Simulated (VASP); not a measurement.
# Zr2Pb3C3 (P4/mmm) in VASP: single point with PBE

Aim: the single point of Zr2Pb3C3 with PBE.

Everything below comes from runs of VASP 6.6.1. Logs are shortened: lines on timing, memory, paths and dates and some standing lists are left out, and cuts for length are marked.

**1. The cell of the first run**

It takes space group P4/mmm (No. 123, tetragonal). The conventional cell has a = 5.272 Å, b = 5.272 Å, c = 10.050 Å, α = 90.00°, β = 90.00°, γ = 90.00°. Zr (site symmetry 4mm) has 1 C at 2.03 Å within 2.7 Å. Within 3.5 Å of Pb (site symmetry mmm) lie 6 C at 2.64 to 2.71 Å and 4 Zr at 3.33 Å. Within 3.9 Å of Pb (site symmetry 4/mmm) lie 2 Zr at 2.99 Å. Within 1.7 Å of C (site symmetry 4mm) lie 1 C at 1.30 Å. C (site symmetry 4/mmm) has 2 Zr at 2.03 Å and 4 Pb at 2.64 Å within 2.7 Å.

The cell was generated, and may not be a known phase.

**2. Single point, PBE**

Input file INCAR:

```
SYSTEM = Zr2Pb3C3
PREC = Accurate
ENCUT = 600
EDIFF = 1E-6
ISMEAR = 0
SIGMA = 0.2
LREAL = .False.
LASPH = .True.
NELM = 120
ALGO = Normal
ISIF = 2
LWAVE = .False.
LCHARG = .True.
GGA = PE
LELF = .True.
LVHAR = .True.
NBANDS = 49
GGA_COMPAT = .False.
```

Input file KPOINTS:

```
Automatic mesh
0
Gamma
  3 3 2
  0 0 0
```

Input file POSCAR:

```
Zr2Pb3C3
1.0
    5.2721195109      0.0000000000      0.0000000000
    0.0000000000      5.2721195109      0.0000000000
    0.0000000000      0.0000000000     10.0499389170
Zr Pb C
2 3 3
Direct
    0.5000000000      0.5000000000      0.7975777092
    0.5000000000      0.5000000000      0.2024222908
    0.5000000000      0.0000000000      0.0000000000
    0.0000000000      0.5000000000      0.0000000000
    0.5000000000      0.5000000000      0.5000000000
    0.0000000000      0.0000000000      0.0645098371
    0.0000000000      0.0000000000      0.9354901629
    0.5000000000      0.5000000000      0.0000000000
```

Potentials or basis: VASP PAW PBE potentials, release 64 (Zr_sv, Pb_d, C).

Started as:

```sh
cat potpaw_PBE.64/Zr_sv/POTCAR potpaw_PBE.64/Pb_d/POTCAR potpaw_PBE.64/C/POTCAR > POTCAR
mpirun -np 1 vasp_std > vasp.out
```

OUTCAR:

```text
SYSTEM = Zr2Pb3C3
   PREC = Accurate
   ENCUT = 600
   EDIFF = 1E-6
   ISMEAR = 0
   LREAL = .False.
   LASPH = .True.
   NELM = 120
   ISIF = 2
   GGA = PE

 ion  position               nearest neighbor table
   1  0.500  0.500  0.798-   8 2.03   5 2.99   3 3.33   4 3.33   3 3.33   4 3.33
   2  0.500  0.500  0.202-   8 2.03   5 2.99   3 3.33   4 3.33   3 3.33   4 3.33
   3  0.500  0.000  0.000-   8 2.64   8 2.64   6 2.71   7 2.71   6 2.71   7 2.71   2 3.33   2 3.33
                             1 3.33   1 3.33   4 3.73   4 3.73   4 3.73   4 3.73
   4  0.000  0.500  0.000-   8 2.64   8 2.64   6 2.71   6 2.71   7 2.71   7 2.71   1 3.33   1 3.33
                             2 3.33   2 3.33   3 3.73   3 3.73   3 3.73   3 3.73
   5  0.500  0.500  0.500-   1 2.99   2 2.99
   6  0.000  0.000  0.065-   7 1.30   4 2.71   3 2.71   4 2.71   3 2.71
   7  0.000  0.000  0.935-   6 1.30   4 2.71   3 2.71   4 2.71   3 2.71
   8  0.500  0.500  0.000-   1 2.03   2 2.03   3 2.64   4 2.64   3 2.64   4 2.64

  LATTYP: Found a simple tetragonal cell.
 ALAT       =     5.2721195109
 C/A-ratio  =     1.9062426214

  Lattice vectors:

 A1 = (   5.2721195109,   0.0000000000,   0.0000000000)
 A2 = (   0.0000000000,   5.2721195109,   0.0000000000)
 A3 = (   0.0000000000,   0.0000000000,  10.0499389170)

Analysis of symmetry for initial positions (statically):
=====================================================================
 Subroutine PRICEL returns:
 Original cell was already a primitive cell.

 Routine SETGRP: Setting up the symmetry group for a
 simple tetragonal supercell.

 Subroutine GETGRP returns: Found 16 space group operations
 (whereof 16 operations were pure point group operations)
 out of a pool of 16 trial point group operations.

The static configuration has the point symmetry D_4h.

Analysis of symmetry for dynamics (positions and initial velocities):
=====================================================================
 Subroutine PRICEL returns:
 Original cell was already a primitive cell.

 Routine SETGRP: Setting up the symmetry group for a
 simple tetragonal supercell.

 Subroutine GETGRP returns: Found 16 space group operations
 (whereof 16 operations were pure point group operations)
 out of a pool of 16 trial point group operations.

The dynamic configuration has the point symmetry D_4h.

 Subroutine INISYM returns: Found 16 space group operations
 (whereof 16 operations are pure point group operations),
 and found     1 'primitive' translations

----------------------------------------------------------------------------------------

                                     Primitive cell

  volume of cell :     279.3405

  direct lattice vectors                    reciprocal lattice vectors
     5.272119511  0.000000000  0.000000000     0.189677036  0.000000000  0.000000000
     0.000000000  5.272119511  0.000000000     0.000000000  0.189677036  0.000000000
     0.000000000  0.000000000 10.049938917     0.000000000  0.000000000  0.099503092

  length of vectors
     5.272119511  5.272119511 10.049938917     0.189677036  0.189677036  0.099503092

  position of ions in fractional coordinates (direct lattice)
     0.500000000  0.500000000  0.797577709
     0.500000000  0.500000000  0.202422291
     0.500000000  0.000000000  0.000000000
     0.000000000  0.500000000  0.000000000
     0.500000000  0.500000000  0.500000000
     0.000000000  0.000000000  0.064509837
     0.000000000  0.000000000  0.935490163
     0.500000000  0.500000000  0.000000000

  ion indices of the primitive-cell ions
   primitive index   ion index
                 1           1
                 2           2
                 3           3
                 4           4
                 5           5
                 6           6
                 7           7
                 8           8

----------------------------------------------------------------------------------------

 KPOINTS: Automatic mesh

Automatic generation of k-mesh.
 Grid dimensions read from file:
 generate k-points for:    3    3    2

 Generating k-lattice:

  Cartesian coordinates                     Fractional coordinates (reciprocal lattice)
     0.063225679  0.000000000  0.000000000     0.333333333  0.000000000  0.000000000
     0.000000000  0.063225679  0.000000000     0.000000000  0.333333333  0.000000000
     0.000000000  0.000000000  0.049751546     0.000000000  0.000000000  0.500000000

  Length of vectors
     0.063225679  0.063225679  0.049751546

  Shift w.r.t. Gamma in fractional coordinates (k-lattice)
     0.000000000  0.000000000  0.000000000

 Subroutine IBZKPT returns following result:
 ===========================================

 Found      6 irreducible k-points:

 Following reciprocal coordinates:
            Coordinates               Weight
  0.000000  0.000000  0.000000      1.000000
  0.333333  0.000000  0.000000      4.000000
  0.333333  0.333333  0.000000      4.000000
  0.000000  0.000000  0.500000      1.000000
  0.333333  0.000000  0.500000      4.000000
  0.333333  0.333333  0.500000      4.000000
   k-points           NKPTS =      6   k-points in BZ     NKDIM =      6   number of bands    NBANDS=     49
   number of dos      NEDOS =    301   number of ions     NIONS =      8
   total plane-waves  NPLWV = 141120
   dimension x,y,z NGX =    42 NGY =   42 NGZ =   80
   dimension x,y,z NGXF=    84 NGYF=   84 NGZF=  160
   ions per type =               2   3   3
   NGX,Y,Z   is equivalent  to a cutoff of  13.24, 13.24, 13.23 a.u.
   NGXF,Y,Z  is equivalent  to a cutoff of  26.49, 26.49, 26.47 a.u.
 SYSTEM =  Zr2Pb3C3
   PREC   = accura    normal or accurate (medium, high low for compatibility)
   ISTART =      0    job   : 0-new  1-cont  2-samecut
   ICHARG =      2    charge: 1-file 2-atom 10-const
   ISPIN  =      1    spin polarized calculation?
   LNONCOLLINEAR =      F non collinear calculations
   LSORBIT =      F    spin-orbit coupling
   LASPH  =      T    aspherical Exc in radial PAW
   ENCUT  =  600.0 eV  44.10 Ry    6.64 a.u.  10.53 10.53 20.07*2*pi/ulx,y,z
   NELM   =    120;   NELMIN=  2; NELMDL= -5     # of ELM steps
   EDIFF  = 0.1E-05   stopping-criterion for ELM
   LREAL  =      F    real-space projection
[... 7 lines left out ...]
   TEBEG  =    0.0;   TEEND  =   0.0 temperature during run
   PSTRESS=    0.0 pullay stress
   NELECT =      78.0000    total number of electrons
   NUPDOWN=      -1.0000    fix difference up-down
   EMIN   =  10.00;   EMAX   =-10.00  energy-range for DOS
   EFERMI =   0.00;   METHOD = LEGACY
   ISMEAR =     0;   SIGMA  =   0.20  broadening in eV -4-tet -1-fermi 0-gaus
   EFERMI_NEDOS =   21; number of points for ismear=-14 and -15
   IALGO  =     38    algorithm
   IMIX   =      4    mixing-type and parameters
     AMIX     =   0.40;   BMIX     =  1.00
     AMIX_MAG =   1.60;   BMIX_MAG =  1.00
  volume/ion in A,a.u.               =      34.92       235.64
  Fermi-wavevector in a.u.,A,eV,Ry     =   1.070028  2.022059 15.578120  1.144959
  Thomas-Fermi vector in A             =   2.205725
   LORBIT       =      0    0 simple, 1 ext, 2 COOP (PROOUT), +10 PAW based schemes
   GGA     = PE    functional components
   LHFCALC =     F    Hartree Fock is set to
   AEXX    =    0.0000 exact exchange contribution
   IVDW    =     0    specifies the selected vdW correction
   LEPSILON=     F    determine dielectric tensor
   LRPA    =     F    only Hartree local field effects (RPA)
 non-spin polarized calculation
 Gauss-broadening in eV      SIGMA  =   0.20
  energy-cutoff  :      600.00
  volume of cell :      279.34
 maximum number of plane-waves:      9368
 NGX is ok and might be reduce to    42

 number of electron      78.0000014 magnetization

 Free energy of the ion-electron system (eV)
  ---------------------------------------------------
  ext. energy  EPLUGINS =         0.00000000
  ---------------------------------------------------
  free energy    TOTEN  =       -43.75452997 eV

  energy without entropy =      -43.59719663  energy(sigma->0) =      -43.67586330

 E-fermi :   2.4583     XC(G=0):  -7.6330

 val. band max:        2.4554343276   @ k =   0.0000   0.0000   0.0000
 cond. band min:       2.4794732202   @ k =   0.3333   0.3333   0.0000
 fundamental gap:      0.0240388927
 Fermi energy:         2.4582945386

 k-point     1 :       0.0000    0.0000    0.0000
  band No.  band energies     occupation
      1     -47.4972      2.00000
      2     -47.4964      2.00000
      3     -25.6540      2.00000
      4     -25.6540      2.00000
      5     -25.6503      2.00000
      6     -25.6503      2.00000
[... 41 lines left out ...]
     48       5.5435      0.00000
     49       6.1017      0.00000

 k-point     2 :       0.3333    0.0000    0.0000
  band No.  band energies     occupation
      1     -47.4971      2.00000
      2     -47.4964      2.00000
      3     -25.6557      2.00000
      4     -25.6539      2.00000
      5     -25.6507      2.00000
      6     -25.6502      2.00000
[... 41 lines left out ...]
     48       5.8821      0.00000
     49       6.2252      0.00000

 k-point     3 :       0.3333    0.3333    0.0000
  band No.  band energies     occupation
      1     -47.4971      2.00000
      2     -47.4964      2.00000
      3     -25.6557      2.00000
      4     -25.6556      2.00000
      5     -25.6506      2.00000
      6     -25.6506      2.00000
[... 41 lines left out ...]
     48       4.7932      0.00000
     49       5.8195      0.00000

 k-point     4 :       0.0000    0.0000    0.5000
  band No.  band energies     occupation
      1     -47.4971      2.00000
      2     -47.4965      2.00000
      3     -25.6541      2.00000
      4     -25.6541      2.00000
      5     -25.6502      2.00000
      6     -25.6502      2.00000
[... 41 lines left out ...]
     48       4.7406      0.00000
     49       5.9402      0.00000

 k-point     5 :       0.3333    0.0000    0.5000
  band No.  band energies     occupation
      1     -47.4971      2.00000
      2     -47.4965      2.00000
      3     -25.6558      2.00000
      4     -25.6540      2.00000
      5     -25.6505      2.00000
      6     -25.6501      2.00000
[... 41 lines left out ...]
     48       4.7213      0.00000
     49       5.1877      0.00000

 k-point     6 :       0.3333    0.3333    0.5000
  band No.  band energies     occupation
      1     -47.4971      2.00000
      2     -47.4965      2.00000
      3     -25.6558      2.00000
      4     -25.6558      2.00000
      5     -25.6505      2.00000
      6     -25.6505      2.00000
[... 41 lines left out ...]
     48       4.7169      0.00000
     49       4.9122      0.00000

------------------------ aborting loop because EDIFF is reached ----------------------------------------

  FORCE on cell =-STRESS in cart. coord.  units (eV):
  Direction    XX          YY          ZZ          XY          YZ          ZX
  --------------------------------------------------------------------------------------
  -------------------------------------------------------------------------------------
  Total        0.0088191      0.0088191      1.0045118      0.0000000      0.0000000      0.0000000
  in kB        0.0505824      0.0505824      5.7614486      0.0000000      0.0000000      0.0000000
  external PRESSURE =       1.9542045 kB  Pullay stress =       0.0000000 kB

 VOLUME and BASIS-vectors are now :
 -----------------------------------------------------------------------------
  energy-cutoff  :      600.00
  volume of cell :      279.34
      direct lattice vectors                 reciprocal lattice vectors
     5.272119511  0.000000000  0.000000000     0.189677036  0.000000000  0.000000000
     0.000000000  5.272119511  0.000000000     0.000000000  0.189677036  0.000000000
     0.000000000  0.000000000 10.049938917     0.000000000  0.000000000  0.099503092

 POSITION                                       TOTAL-FORCE (eV/Angst)
 -----------------------------------------------------------------------------------
      2.63606      2.63606      8.01561        -0.000000      0.000000     -0.013999
      2.63606      2.63606      2.03433         0.000000     -0.000000      0.013999
      2.63606      0.00000      0.00000        -0.000000     -0.000000      0.000000
      0.00000      2.63606      0.00000        -0.000000     -0.000000      0.000000
      2.63606      2.63606      5.02497        -0.000000     -0.000000      0.000000
      0.00000      0.00000      0.64832        -0.000000     -0.000000      0.115478
      0.00000      0.00000      9.40162        -0.000000     -0.000000     -0.115478
      2.63606      2.63606      0.00000        -0.000000     -0.000000      0.000000
 -----------------------------------------------------------------------------------
    total drift:                                0.000000      0.000000     -0.000000

  FREE ENERGIE OF THE ION-ELECTRON SYSTEM (eV)
  ---------------------------------------------------
  free  energy   TOTEN  =       -43.7545299719 eV

  energy  without entropy=      -43.5971966333  energy(sigma->0) =      -43.67586330
```

Wall time 5.4 min (1 thread of Intel Xeon 8259CL, shared host); peak memory 0.42 GiB.

Results:

* Free energy: -43.7545 eV
* Pressure: 0.2 GPa
* Largest force: 0.115 eV/Å
* Band gap on the k mesh: zero (bands 39 and 40 overlap by 1.06 eV)

Forces in eV/Å, atoms in the order of the input:
```
Zr   0.000  0.000 -0.014
Zr   0.000  0.000  0.014
Pb   0.000  0.000  0.000
Pb   0.000  0.000  0.000
Pb   0.000  0.000  0.000
C    0.000  0.000  0.115
C    0.000  0.000 -0.115
C    0.000  0.000  0.000
```

Stress tensor (GPa, compression positive):
```
0.01 0.00 0.00
0.00 0.01 0.00
0.00 0.00 0.58
```

Levels at points of the mesh, in eV from the Fermi level:
| k point | band 36 | band 37 | band 38 | band 39 | band 40 | band 41 | band 42 | band 43 |
| --- | --- | --- | --- | --- | --- | --- | --- | --- |
| (0.00, 0.00, 0.00) | -0.89 | -0.80 | 0.00 | 0.61 | 0.61 | 0.67 | 0.68 | 0.68 |
| (0.00, 0.00, 0.50) | -0.90 | -0.86 | -0.56 | 0.02 | 0.02 | 0.67 | 0.78 | 0.84 |

Caveat: the k points lie up to 0.40 Å⁻¹ apart, too coarse for converged energies and pressures of a metal; spin-orbit coupling is left out, which moves the levels of the heavy elements.

The gap in the log of VASP goes by the Fermi energy; the results here count the filled bands.